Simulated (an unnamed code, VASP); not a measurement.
**Two plane-wave programs on Si2W**

The input INCAR:

```
ALGO     = Normal         # electronic algorithm
EDIFF    = 1E-7           # SCF threshold, eV
ENCUT    = 520            # plane-wave cutoff, eV
ISIF     = 2              # what is computed and relaxed
ISMEAR   = 0              # smearing method
LASPH    = True           # aspherical terms in the spheres
LCHARG   = True           # write CHGCAR
LELF     = True           # ELF
LREAL    = False          # projectors in reciprocal space
LVHAR    = True         
LWAVE    = False          # write WAVECAR
NBANDS   = 43             # bands
NELM     = 60             # most SCF steps
PREC     = Accurate       # precision mode
SIGMA    = 0.03           # smearing width, eV
```

Contents of KPOINTS:

```
k-points
0
Gamma
  9 9 6
```

POSCAR

```
Si2W
1.0
    4.5515367784      0.0000000000      0.0000000000
   -2.2757683892      3.9417464763      0.0000000000
    0.0000000000      0.0000000000      6.5670079528
Si W
6 3
Direct
    0.8466874044      0.6933748088      0.5000000000
    0.1533125956      0.8466874044      0.8333333333
    0.6933748088      0.8466874044      0.1666666667
    0.1533125956      0.3066251912      0.5000000000
    0.8466874044      0.1533125956      0.8333333333
    0.3066251912      0.1533125956      0.1666666667
    0.0000000000      0.5000000000      0.1666666667
    0.5000000000      0.5000000000      0.8333333333
    0.5000000000      0.0000000000      0.5000000000
```

Input for the unnamed code:

```yaml
crystal:
  lattice:
    - [4.5515367784, 0.0, 0.0]
    - [-2.2757683892, 3.9417464763, 0.0]
    - [0.0, 0.0, 6.5670079528]
  atoms:
    - { symbol: Si, position: [0.8466874044, 0.6933748088, 0.5] }
    - { symbol: Si, position: [0.1533125956, 0.8466874044, 0.8333333333] }
    - { symbol: Si, position: [0.6933748088, 0.8466874044, 0.1666666667] }
    - { symbol: Si, position: [0.1533125956, 0.3066251912, 0.5] }
    - { symbol: Si, position: [0.8466874044, 0.1533125956, 0.8333333333] }
    - { symbol: Si, position: [0.3066251912, 0.1533125956, 0.1666666667] }
    - { symbol: W, position: [0.0, 0.5, 0.1666666667] }
    - { symbol: W, position: [0.5, 0.5, 0.8333333333] }
    - { symbol: W, position: [0.5, 0.0, 0.5] }
basis:
  ecutwfc: 420
kpoints:
  mp_grid: { grid: [9, 9, 6] }
hamiltonian:
  xc: lda
  pseudopotentials: { kind: paw, paw: { folder: soft_1 } }
scf:
  occupations: { method: gaussian, width: 0.03 }
output:
  forces: true
  stress: true
  eigenvalues: true
```

Alike in both runs: task single point; functional LDA; k mesh 9 × 9 × 6; occupations gaussian, width 0.03 eV; no spin polarisation.

```csv
,VASP,unnamed code
version,VASP 6.6.1,unnamed code
potentials or method,"VASP PAW LDA potentials, release 64 (Si, W_sv), cutoff 520 eV","scalar-relativistic, plane waves, PAW"
valence electrons in the cell,66,66
```

VASP gave:

```
gap on the k mesh at the Fermi level (eV)                     : none
pressure (GPa)                                                : 1.5
traceless stress, the component that is largest in VASP (GPa) : -1.77
rms of the force components (eV/Å)                            : 0.775
```

Q: Estimate the unnamed code's values.

A: gap on the k mesh at the Fermi level (eV): none; pressure (GPa): 0.8; traceless stress, the component that is largest in VASP (GPa): -1.72; rms of the force components (eV/Å): 0.777.

LDA's correlation is that of Perdew and Zunger in VASP and of Perdew and Wang (1992) in the unnamed code. Atom by atom the forces differ by 0.002 eV/Å (rms over components). A gap of «none» marks a metal or a gap that the smearing closes.

Spin-orbit coupling is off throughout.

Cost of the runs:

|  | unnamed code | VASP |
| --- | --- | --- |
| wall time | 13 s | not given |
| run on | 4 threads | 1 core |
| processor | Arm Neoverse N1 | Intel Xeon 6975P-C (Granite Rapids) |
| launch command | `dft run input.yaml --threads 4 --pin off --max-ram 8192MiB --backend cpu --events-out ev --progress --plain --runs-dir out` | `mpirun -np 1 vasp_std > vasp.out` |

Each run was timed once on a host shared with other jobs, which can slow it. A time includes anything else that the run computed. The unnamed code was a development build.
